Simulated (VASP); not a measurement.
TiTe2WS2 (an interface model): single point with PBEsol+D3(BJ)

TiTe2WS2 (an interface model):

```
CELL_PARAMETERS angstrom
3.45001 0.00000 0.00000
-1.72501 2.98780 0.00000
0.00000 0.00000 24.70000
ATOMIC_POSITIONS crystal
Te 0.66667 0.33333 0.31102
Te 0.66667 0.33333 0.45886
W 0.33333 0.66667 0.38485
S 0.33333 0.66667 0.57495
S 0.00000 0.00000 0.68654
Ti 0.66667 0.33333 0.63114
```

* Program: VASP 6.6.1
* Task: single point
* Functional: PBEsol
* Dispersion: D3(BJ)
* Potentials or basis: VASP PAW PBE potentials, release 64 (Te, W_sv, S, Ti_sv)
* Cutoff: 400 eV
* k mesh: 12 × 12 × 1
* Occupations: gaussian, width 0.04 eV
* Spin: no spin polarisation

```yaml
Largest_force: 0.039 eV/Å
Band_gap_on_the_k_mesh: zero (bands 25 and 26 overlap by 0.15 eV)
Dispersion_energy_per_atom: -0.363 eV
```

Forces in eV/Å, atoms in the order of the input:
```
Te   0.000  0.000 -0.039
Te   0.000  0.000  0.038
W    0.000  0.000  0.000
S    0.000  0.000 -0.021
S    0.000  0.000  0.024
Ti   0.000  0.000 -0.002
```

Levels at points of the mesh, in eV from the Fermi level:
```tsv
k point	band 22	band 23	band 24	band 25	band 26	band 27	band 28	band 29
(0.00, 0.00, 0.00)	-0.59	-0.25	-0.25	-0.08	0.27	0.27	1.17	3.49
(0.50, 0.00, 0.00)	-1.70	-1.66	-0.87	-0.11	-0.01	1.27	1.61	2.18
```

Wall time 6.4 min on 1 thread of Intel(R) Xeon(R) Processor (Emerald Rapids) (shared host), peak memory 0.37 GiB.

Caveat: the PAW data sets were made with another functional, which shifts forces and pressure a little; spin-orbit coupling is left out, which moves the levels of the heavy elements.
